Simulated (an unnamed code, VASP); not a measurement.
## Si2BiTe5 in VASP and in the unnamed code

INCAR

```
SYSTEM = Si2BiTe5
PREC = Accurate
ENCUT = 500
EDIFF = 1E-7
ISMEAR = 0
SIGMA = 0.2
LREAL = .FALSE.
LASPH = .TRUE.
NELM = 120
ALGO = Normal
ISIF = 3
LWAVE = .FALSE.
LCHARG = .FALSE.
GGA = PE
IBRION = 2
NSW = 36
EDIFFG = -0.08
GGA_COMPAT = .FALSE.
NELMIN = 4
```

File KPOINTS:

```
Automatic mesh
0
G
  3 3 2
  0 0 0
```

File POSCAR:

```
Si2BiTe5
1.0
    5.2788429900      0.0000000000      0.0000000000
    0.0000000000      5.2788429900      0.0000000000
    0.0000000000      0.0000000000      9.6219293600
Si Bi Te
2 1 5
Direct
    0.0000000000      0.0000000000      0.5000000000
    0.5000000000      0.5000000000      0.5000000000
    0.0000000000      0.0000000000      0.0000000000
    0.0000000000      0.5000000000      0.5000000000
    0.5000000000      0.0000000000      0.5000000000
    0.5000000000      0.5000000000      0.0000000000
    0.0000000000      0.0000000000      0.3087458100
    0.0000000000      0.0000000000      0.6912541900
```

Input for the unnamed code:

```yaml
crystal:
  lattice:
    - [5.27884299, 0.0, 0.0]
    - [0.0, 5.27884299, 0.0]
    - [0.0, 0.0, 9.62192936]
  atoms:
    - { symbol: Si, position: [0.0, 0.0, 0.5] }
    - { symbol: Si, position: [0.5, 0.5, 0.5] }
    - { symbol: Bi, position: [0.0, 0.0, 0.0] }
    - { symbol: Te, position: [0.0, 0.5, 0.5] }
    - { symbol: Te, position: [0.5, 0.0, 0.5] }
    - { symbol: Te, position: [0.5, 0.5, 0.0] }
    - { symbol: Te, position: [0.0, 0.0, 0.30874581] }
    - { symbol: Te, position: [0.0, 0.0, 0.69125419] }
basis:
  ecutwfc: 420
kpoints:
  mp_grid: { grid: [3, 3, 2] }
hamiltonian:
  xc: pbe
scf:
  occupations: { method: gaussian, width: 0.2 }
  lower_state_search: "off"
output:
  forces: true
  stress: true
  eigenvalues: true
relax:
  adjacent_minimum: "off"
  f_tol: 0.08
  max_steps: 16
  cell: { stress_tol: 0.8 }
```

Alike in both runs: task relaxation of cell and atoms; functional PBE; k mesh 3 × 3 × 2; occupations gaussian, width 0.2 eV; no spin polarisation.

```csv
,VASP,unnamed code
version,VASP 6.6.1,unnamed code
potentials or method,"VASP PAW PBE potentials, release 64 (Si, Bi_d, Te)","scalar-relativistic, plane waves, PAW"
plane-wave cutoff (eV),500,420
valence electrons in the cell,53,103
```

```csv
,VASP,unnamed code,unnamed code less VASP
"gap on the k mesh at the Fermi level, each at its own relaxed structure (eV)",none,none,-
relaxed volume (Å³/atom),39.97,39.96,-0.017
relaxed length of the cell vector where the two differ most in proportion (Å),11.152,11.088,-0.0636
```

A gap of «none» marks a metal or a gap that the smearing closes. VASP's potentials hold 53 valence electrons a cell and the unnamed code's 103, so a difference there can come from the potentials and not from the codes.

The k mesh is coarse, so the values compare programs but aren't converged. Neither program's run includes spin-orbit coupling. Noted on VASP's run: the volume moved by over 15 %.

How long it took:

- unnamed code: 103 s of wall time on 1 thread of an Intel Xeon at 2.5 GHz (Skylake/Cascade Lake), started by `dft run input.yaml --threads 1 --pin off --max-ram 2560MiB --backend cpu --events-out ev --progress --plain --runs-dir out`.

Each time is that of a single run on a shared host, so it is rough. The unnamed code's time covers its whole relaxation, of 7 steps. The unnamed code was a development build.
